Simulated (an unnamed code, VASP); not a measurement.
# MoS2 in VASP and in the unnamed code

INCAR

```
SYSTEM = MoS2
PREC     = Accurate       ! precision mode
ENCUT    = 520            ! plane-wave cutoff, eV
EDIFF    = 1E-6           ! SCF threshold, eV
ISMEAR   = 0              ! smearing method
SIGMA    = 0.01           ! smearing width, eV
LREAL    = .False.        ! projectors in reciprocal space
LASPH    = .True.         ! aspherical terms in the spheres
NELM     = 100            ! most SCF steps
ALGO     = Normal         ! electronic algorithm
ISIF     = 2              ! what is computed and relaxed
LWAVE    = .False.        ! write WAVECAR
LCHARG   = .False.        ! write CHGCAR
IBRION   = 2              ! ionic algorithm
NSW      = 80             ! ionic steps
EDIFFG   = -5E-4          ! ionic threshold
KPAR     = 4
```

KPOINTS

```
regular mesh
0
Gamma
  12 12 1
  0 0 0
```

File POSCAR:

```
MoS2
1.0
    3.1550000000      0.0000000000      0.0000000000
   -1.5775000000      2.7323101489      0.0000000000
    0.0000000000      0.0000000000     28.0000000000
Mo S
2 4
Direct
    0.3333333333      0.6666666667      0.3901785714
    0.6666666667      0.3333333333      0.6098214286
    0.6666666667      0.3333333333      0.4460714286
    0.6666666667      0.3333333333      0.3342857143
    0.3333333333      0.6666666667      0.6657142857
    0.3333333333      0.6666666667      0.5539285714
```

Input for the unnamed code:

```yaml
crystal:
  lattice:
    - [3.155, 0.0, 0.0]
    - [-1.5775, 2.7323101489, 0.0]
    - [0.0, 0.0, 28.0]
  atoms:
    - { symbol: Mo, position: [0.3333333333, 0.6666666667, 0.3901785714] }
    - { symbol: S, position: [0.6666666667, 0.3333333333, 0.4460714286] }
    - { symbol: S, position: [0.6666666667, 0.3333333333, 0.3342857143] }
    - { symbol: Mo, position: [0.6666666667, 0.3333333333, 0.6098214286] }
    - { symbol: S, position: [0.3333333333, 0.6666666667, 0.6657142857] }
    - { symbol: S, position: [0.3333333333, 0.6666666667, 0.5539285714] }
scf:
  occupations: { method: fixed }
output:
  forces: true
  stress: true
  eigenvalues: true
  write_density: true
  write_potential: true
  elf: true
  volumetric_format: npy
hamiltonian:
  xc: lda
basis:
  ecutwfc: 480
kpoints:
  mp_grid: { grid: [12, 12, 1] }
relax:
  f_tol: 0.0005
  max_steps: 60
```

Alike in both runs: task relaxation of the atoms; functional LDA; k mesh 12 × 12 × 1; no spin polarisation.

|  | VASP | unnamed code |
| --- | --- | --- |
| version | VASP 6.6.1 | unnamed code |
| potentials or method | VASP PAW LDA potentials, release 64 (Mo_sv, S) | scalar-relativistic, plane waves, PAW |
| plane-wave cutoff (eV) | 520 | 480 |
| occupations | gaussian, width 0.01 eV | fixed |
| valence electrons in the cell | 52 | 52 |

|  | VASP | unnamed code | unnamed code less VASP |
| --- | --- | --- | --- |
| gap on the k mesh at the Fermi level, each at its own relaxed structure (eV) | 1.09 | 1.07 | -0.021 |

LDA's correlation is that of Perdew and Zunger in VASP and of Perdew and Wang (1992) in the unnamed code. The unnamed code's warnings: xc potential rough in thin density.

Cost of the runs:

|  | VASP | unnamed code |
| --- | --- | --- |
| wall time | not given | 12 s |
| run on | 4 cores (one MPI rank each) | 8 threads |
| processor | virtual AMD Turin | AMD EPYC 7R43 (Zen 3) |
| launch command | `mpirun -np 4 vasp_std > vasp.out` | `dft run input.yaml --threads 8 --pin off --max-ram 24576MiB --backend cpu --events-out ev --progress --plain --runs-dir out` |

Each run was timed once on a host shared with other jobs, which can slow it. The unnamed code's time covers its whole relaxation, of 8 steps. The unnamed code was a development build.
